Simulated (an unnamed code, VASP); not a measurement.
# Two plane-wave programs on Tl2F

```
Tl F
1.0
     6.72484    0.00000    0.00000
     0.00000    5.82193    0.00000
     0.00000    0.00000    6.73086
Tl F
4 2
Direct
  0.73755 0.00000 0.73791
  0.73755 0.00000 0.26209
  0.26245 0.00000 0.73791
  0.26245 0.00000 0.26209
  0.50000 0.77320 0.50000
  0.50000 0.22680 0.50000
```

Alike in both runs: functional PBE; k mesh 4 × 4 × 4; occupations gaussian, width 0.1 eV; no spin polarisation.

The unnamed code relaxed the structure, and its values are those at the end. VASP's run is a single point on that final structure, the one shown.

```csv
,VASP,unnamed code
version,VASP 6.6.1,unnamed code
potentials or method,"VASP PAW PBE potentials, release 64 (Tl_d, F)","scalar-relativistic, plane waves, PAW"
plane-wave cutoff (eV),520,420
valence electrons in the cell,66,66
```

```csv
,VASP,unnamed code,unnamed code less VASP
gap on the k mesh at the Fermi level (eV),none,none,-
pressure (GPa),0.0,0.0,+0.06
rms of the force components (eV/Å),0.010,0.014,+0.0041
```

A gap of «none» marks a metal or a gap that the smearing closes.

Neither program's run includes spin-orbit coupling.

Run times:

|  | unnamed code | VASP |
| --- | --- | --- |
| wall time | 275 s | not given |
| run on | 1 thread | 1 core |
| processor | Arm Neoverse V1 | Intel Xeon 6975P-C (Granite Rapids) |
| launch command | `dft run input.yaml --threads 1 --pin off --max-ram 2560MiB --backend cpu --events-out ev --progress --plain --runs-dir out` | `mpirun -np 1 vasp_std > vasp.out` |

Each run was timed once on a host shared with other jobs, which can slow it. The unnamed code's time covers its whole relaxation, of 16 steps. The unnamed code was a development build. These times show the scale of the cost.
